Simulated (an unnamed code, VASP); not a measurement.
**One calculation of Rb, two programs**

Contents of INCAR:

```
PREC = Accurate ; ENCUT = 520
EDIFF = 1E-6 ; ISMEAR = 0
SIGMA = 0.15 ; LREAL = F
LASPH = T ; NELM = 60
ALGO = Fast ; ISIF = 2
LWAVE = F ; LCHARG = F
GGA = PE ; IVDW = 12
NBANDS = 16
```

File KPOINTS:

```
Automatic mesh
0
Gamma
  12 12 6
```

POSCAR

```
Rb
1.0
    2.5761566729     -4.5085185941      0.0000000000
    2.5761566729      4.5085185941      0.0000000000
    0.0000000000      0.0000000000      7.4176873803
Rb
2
Direct
    0.8359965595      0.1640034405      0.7500000000
    0.1640034405      0.8359965595      0.2500000000
```

Input for the unnamed code:

```yaml
crystal:
  lattice:
    - [2.5761566729, -4.5085185941, 0.0]
    - [2.5761566729, 4.5085185941, 0.0]
    - [0.0, 0.0, 7.4176873803]
  atoms:
    - { symbol: Rb, position: [0.8359965595, 0.1640034405, 0.75] }
    - { symbol: Rb, position: [0.1640034405, 0.8359965595, 0.25] }
basis:
  ecutwfc: 420
kpoints:
  mp_grid: { grid: [12, 12, 6] }
hamiltonian:
  xc: pbe
  dispersion: d3bj
scf:
  occupations: { method: gaussian, width: 0.15 }
output:
  forces: true
  stress: true
  eigenvalues: true
```

Change from the starting cell: volume 86.154 Å^3 an atom, stretch along c over the lengths across it, relative to the relaxed cell 0.8857.

Alike in both runs: task single point; functional PBE; dispersion D3(BJ); k mesh 12 × 12 × 6; occupations gaussian, width 0.15 eV; no spin polarisation.

```csv
,VASP,unnamed code
version,VASP 6.6.1,unnamed code
potentials or method,"VASP PAW PBE potentials, release 64 (Rb_sv)","scalar-relativistic, plane waves, PAW"
plane-wave cutoff (eV),520,420
valence electrons in the cell,18,18
```

```tsv
	VASP	unnamed code	unnamed code less VASP
gap on the k mesh at the Fermi level (eV)	none	none	-
pressure (GPa)	0.0	0.0	0.00
traceless stress, the component that is largest in VASP (GPa)	0.29	0.29	0.000
```

A gap of «none» marks a metal or a gap that the smearing closes.

Time and hardware:

|  | unnamed code | VASP |
| --- | --- | --- |
| wall time | 18 s | not given |
| run on | 1 thread | 1 core |
| processor | Arm Neoverse V2 | Intel Xeon Platinum 8375C (Ice Lake) |
| launch command | `dft run input.yaml --threads 1 --pin off --max-ram 2048MiB --backend cpu --events-out ev --progress --plain --runs-dir out` | `mpirun -np 1 vasp_std > vasp.out` |

Each run was timed once on a host shared with other jobs, which can slow it. A run may also have computed things that aren't shown. The unnamed code was a development build.
